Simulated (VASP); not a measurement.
Here is a VASP 6.6.1 calculation.

The input INCAR:

```
SYSTEM = Si48C47
PREC     = Accurate       ! precision mode
ENCUT    = 520            ! plane-wave cutoff, eV
EDIFF    = 1E-6           ! SCF threshold, eV
ISMEAR   = -1             ! smearing method
SIGMA    = 0.05           ! smearing width, eV
LREAL    = Auto         
LASPH    = .TRUE.         ! aspherical terms in the spheres
NELM     = 150            ! most SCF steps
ALGO     = Normal         ! electronic algorithm
ISIF     = 2              ! what is computed and relaxed
LWAVE    = .FALSE.        ! write WAVECAR
LCHARG   = .FALSE.        ! write CHGCAR
ISPIN    = 2              ! spin polarisation
MAGMOM   = 0 0 0 0 0 0.25 0.25 0 0 0.25 0 0 0 0 0 0 0 0.25 0 0 0 0 0 0 0 0 0 0 0 0 0 0 0 0 0 0 0 0 0 0 0 0 0 0 0 0 0 0 0 0 0 0 0 0 0 0 0 0 0 0 0 0 0 0 0 0 0 0 0 0 0 0 0 0 0 0 0 0 0 0 0 0 0 0 0 0 0 0 0 0 0 0 0 0 0 ! initial moments
LORBIT   = 11             ! projections on sites
GGA      = PS             ! functional
NELECT   = 379.0        
ISYM     = 0            
NBANDS   = 247            ! bands
LUSENCCL = .FALSE.
```

File KPOINTS:

```
Automatic mesh
0
Gamma
  1 1 1
  0.25 0.25 0.25
```

POSCAR

```
Si48C47
1.0
    9.2342040000      0.0000000000      0.0000000000
    0.0000000000     10.6627400000      0.0000000000
    0.0000000000      0.0000000000     10.0759470000
Si C
48 47
Direct
    0.9994110000      0.9988090000      0.5000780000
    0.3327890000      0.9990350000      0.5005840000
    0.1637760000      0.2488320000      0.5006670000
    0.9989640000      0.5008130000      0.4998040000
    0.6641070000      0.0010730000      0.5003590000
    0.4930470000      0.2484490000      0.5060590000
    0.3276850000      0.4960730000      0.5064410000
    0.1668900000      0.7477640000      0.5003610000
    0.8323030000      0.2493360000      0.5001840000
    0.6685790000      0.5006060000      0.4945400000
    0.4996990000      0.7496860000      0.5002520000
    0.8330940000      0.7505410000      0.4994090000
    0.9998450000      0.1664060000      0.2496280000
    0.3329210000      0.1673670000      0.2496620000
    0.1677640000      0.4164100000      0.2492050000
    0.0006290000      0.6670430000      0.2489760000
    0.6666700000      0.1675360000      0.2501860000
    0.5077330000      0.4202060000      0.2442250000
    0.3345580000      0.6665180000      0.2502450000
    0.1669890000      0.9166720000      0.2498730000
    0.8357930000      0.4165560000      0.2471880000
    0.6679410000      0.6683710000      0.2471820000
    0.4999040000      0.9171380000      0.2496410000
    0.8334310000      0.9173690000      0.2492280000
    0.1655960000      0.0828800000      0.7504020000
    0.9989070000      0.3328970000      0.7500830000
    0.4991150000      0.0822320000      0.7512930000
    0.3312250000      0.3325690000      0.7524880000
    0.1646400000      0.5836780000      0.7509980000
    0.9994950000      0.8330980000      0.7497490000
    0.8327640000      0.0829860000      0.7500350000
    0.6661050000      0.3325500000      0.7497790000
    0.4987210000      0.5837120000      0.7497200000
    0.3326080000      0.8332440000      0.7501690000
    0.8323450000      0.5833390000      0.7469250000
    0.6659030000      0.8335630000      0.7498410000
    0.9997980000      0.9998680000      0.9997320000
    0.3327910000      0.0001530000      0.0002060000
    0.1657780000      0.2497120000      0.0002190000
    0.9998670000      0.5000520000      0.9987980000
    0.6666080000      0.0002920000      0.0002120000
    0.4998680000      0.2508450000      0.0000500000
    0.3340590000      0.4998230000      0.9998220000
    0.1668440000      0.7502370000      0.0000710000
    0.8331830000      0.2497610000      0.9992460000
    0.6676940000      0.5006480000      0.9966950000
    0.4998940000      0.7504330000      0.9992880000
    0.8334530000      0.7502860000      0.9984530000
    0.0004000000      0.0000240000      0.1872710000
    0.3334800000      0.0007520000      0.1876160000
    0.1665380000      0.2501500000      0.1875240000
    0.0018960000      0.5003940000      0.1864080000
    0.6666420000      0.0007650000      0.1878280000
    0.5006220000      0.2514150000      0.1893170000
    0.3356170000      0.4999340000      0.1893260000
    0.1679500000      0.7499690000      0.1877560000
    0.8334740000      0.2499510000      0.1867280000
    0.6720630000      0.5025390000      0.1830820000
    0.5002860000      0.7504070000      0.1868170000
    0.8345570000      0.7508050000      0.1861590000
    0.9991580000      0.9995340000      0.6871760000
    0.3324880000      0.9999690000      0.6876060000
    0.1654530000      0.2496390000      0.6876870000
    0.9989690000      0.4994820000      0.6863870000
    0.6655570000      0.0003380000      0.6872970000
    0.4981890000      0.2498980000      0.6903600000
    0.3317540000      0.4991990000      0.6906260000
    0.1661960000      0.7493470000      0.6872370000
    0.8323300000      0.2497910000      0.6870510000
    0.6625790000      0.4981390000      0.6821850000
    0.4993190000      0.7498860000      0.6870850000
    0.8320880000      0.7499580000      0.6861230000
    0.9982670000      0.1654810000      0.4378500000
    0.3306770000      0.1672050000      0.4375630000
    0.1655620000      0.4151300000      0.4372980000
    0.9995250000      0.6665340000      0.4372390000
    0.6623220000      0.1711930000      0.4383350000
    0.3361440000      0.6614370000      0.4384130000
    0.1669280000      0.9149050000      0.4380950000
    0.8327760000      0.4148300000      0.4352610000
    0.6651900000      0.6662370000      0.4354440000
    0.4989570000      0.9163480000      0.4378200000
    0.8313670000      0.9177020000      0.4374060000
    0.1662710000      0.0833430000      0.9380910000
    0.9996350000      0.3333780000      0.9376970000
    0.4996670000      0.0837250000      0.9392320000
    0.3326630000      0.3331810000      0.9395150000
    0.1668250000      0.5833710000      0.9386400000
    0.0002160000      0.8332680000      0.9375230000
    0.8330860000      0.0832560000      0.9377870000
    0.6665220000      0.3336610000      0.9372950000
    0.5002410000      0.5834140000      0.9372360000
    0.3331930000      0.8335240000      0.9378500000
    0.8336190000      0.5836470000      0.9347680000
    0.6665290000      0.8337320000      0.9376730000
```

Potentials or basis: VASP PAW PBE potentials, release 64 (Si, C).

The run is started by

```bash
$ cat potpaw_PBE.64/Si/POTCAR potpaw_PBE.64/C/POTCAR > POTCAR
$ mpirun -np 1 vasp_std > vasp.out
```

What does it give for the site moments?

Si +0.00, +0.01, -0.00, +0.05, +0.06, +0.11 (each value once); C -0.00, +0.00, +0.01, +0.03 (each value once) μB.

Estimate the largest force.

0.125 eV/Å.

What does it give for the net moment?

0.97 μB per cell.

Forces on the atoms (eV/Å):
```
Si  -0.001 -0.009  0.003
Si   0.004  0.010  0.008
Si   0.004  0.003 -0.005
Si   0.032  0.010  0.005
Si   0.000 -0.012  0.008
Si  -0.045  0.013 -0.004
Si   0.040 -0.027  0.001
Si   0.004 -0.001  0.014
Si   0.010 -0.024  0.028
Si   0.022  0.009 -0.024
Si   0.006 -0.001  0.001
Si  -0.011 -0.001 -0.010
Si   0.014 -0.008  0.003
Si   0.013  0.000 -0.005
Si   0.006 -0.013 -0.001
Si   0.013 -0.006  0.012
Si   0.006 -0.011 -0.007
Si   0.003  0.005 -0.010
Si   0.009  0.000 -0.013
Si   0.005  0.009  0.002
Si   0.012  0.008 -0.014
Si   0.011 -0.005  0.012
Si   0.007 -0.003 -0.001
Si   0.016 -0.003  0.006
Si  -0.009 -0.009  0.001
Si  -0.011  0.002 -0.001
Si  -0.013 -0.003  0.009
Si  -0.006 -0.010  0.000
Si   0.006  0.005 -0.008
Si  -0.016 -0.009 -0.007
Si  -0.003 -0.002 -0.003
Si  -0.013  0.003  0.000
Si   0.005  0.002 -0.009
Si  -0.001 -0.004 -0.003
Si  -0.021 -0.008 -0.020
Si  -0.003 -0.010 -0.006
Si   0.005  0.001 -0.001
Si   0.005  0.000 -0.006
Si   0.005 -0.004 -0.005
Si   0.017 -0.014 -0.005
Si   0.005 -0.001 -0.005
Si   0.005  0.007 -0.011
Si   0.019 -0.011  0.005
Si   0.007  0.003 -0.002
Si   0.005 -0.003 -0.002
Si   0.010 -0.006 -0.017
Si   0.003  0.007 -0.007
Si   0.001  0.014 -0.006
C   -0.011  0.004 -0.003
C   -0.007 -0.010  0.003
C   -0.017  0.001  0.000
C   -0.007  0.006 -0.002
C   -0.013  0.008  0.003
C   -0.015  0.002  0.018
C    0.000  0.002  0.005
C   -0.018 -0.007 -0.003
C   -0.015  0.000  0.011
C   -0.014  0.000  0.012
C   -0.003  0.001  0.001
C   -0.013  0.008  0.010
C    0.014  0.001 -0.003
C    0.016 -0.003 -0.001
C    0.011  0.010 -0.009
C   -0.003 -0.009  0.013
C    0.006  0.006  0.008
C    0.013  0.002  0.010
C    0.013  0.004  0.005
C    0.007 -0.003  0.000
C    0.016 -0.002 -0.001
C    0.013 -0.007  0.017
C    0.012 -0.005 -0.001
C    0.026  0.012  0.011
C   -0.027  0.006 -0.006
C   -0.001  0.008  0.008
C   -0.042 -0.077 -0.038
C   -0.016  0.007 -0.013
C    0.005 -0.001 -0.008
C   -0.007  0.026 -0.016
C   -0.004  0.047 -0.015
C   -0.055  0.102  0.048
C    0.008  0.000 -0.015
C   -0.002  0.002 -0.006
C   -0.015 -0.030 -0.003
C    0.006  0.007  0.004
C    0.000 -0.003  0.010
C   -0.002 -0.013 -0.016
C   -0.010  0.002  0.004
C   -0.003  0.002  0.027
C   -0.001 -0.007  0.006
C   -0.006  0.003  0.001
C    0.000  0.006  0.010
C    0.000  0.000  0.012
C   -0.002  0.007  0.008
C   -0.016 -0.013 -0.002
C   -0.004  0.002 -0.001
```

Caveat: the cell carries a net charge on a neutralising background, which shifts energy and pressure; the PAW data sets were made with another functional, which shifts forces and pressure a little.

The PBEsol single point behind this (95 atoms in its input) took 4.2 min of wall time on one NVIDIA H100 GPU, with one MPI rank of AMD EPYC 7R13 (Zen 3). The host and GPU were shared with other jobs.
